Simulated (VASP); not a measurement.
The system is B5H9.

```
B H
1.0
    -3.62297    3.62297    2.65504
     3.62297   -3.62297    2.65504
     3.62297    3.62297   -2.65504
B H
5 9
Direct
  0.23037 0.23037 0.00000
  0.19335 0.01893 0.17442
  0.84452 0.01893 0.82558
  0.01893 0.19335 0.17442
  0.01893 0.84452 0.82558
  0.45312 0.45312 0.00000
  0.38119 0.04467 0.33653
  0.70814 0.04467 0.66347
  0.04467 0.38119 0.33653
  0.04467 0.70814 0.66347
  0.98120 0.71835 0.00000
  0.71835 0.98120 0.00000
  0.71835 0.71835 0.73715
  0.98120 0.98120 0.26285
```

Base run:

```yaml
Program: VASP 6.6.1
Functional: PBE
Potentials_or_basis: VASP PAW PBE potentials, release 64 (B, H)
Cutoff: 520 eV
k_mesh: 7 × 7 × 7
Occupations: fermi-dirac, width 0.05 eV
Spin: no spin polarisation
```

Its results: band gap on the k mesh 5.72 eV (least direct gap 5.91 eV); pressure 1.0 GPa; largest force 0.172 eV/Å.

Question: The run is repeated on the same cell with these changes: functional from PBE to r2SCAN; further incar settings from ALGO = Fast; EDIFF = 1e-08; NBANDS = 25 to ALGO = Normal; EDIFF = 1e-08; NBANDS = 25. What comes out?

Answer: Band gap on the k mesh 6.13 eV (least direct gap 6.32 eV); pressure -0.1 GPa; largest force 0.011 eV/Å.

Caveats: an odd mesh through Γ misses points on the zone boundary, where band edges can lie; the PAW data sets were made with another functional, which shifts forces and pressure a little (at least some runs).

Of two timed runs behind this (inputs of 14 atoms), the shorter took 2.7 min of wall time and the longer 8.2 min, on one MPI rank of Intel Xeon 6975P-C (Granite Rapids). Launch command: `mpirun -np 1 vasp_std > vasp.out`. The hosts were shared with other jobs, which can slow a run.
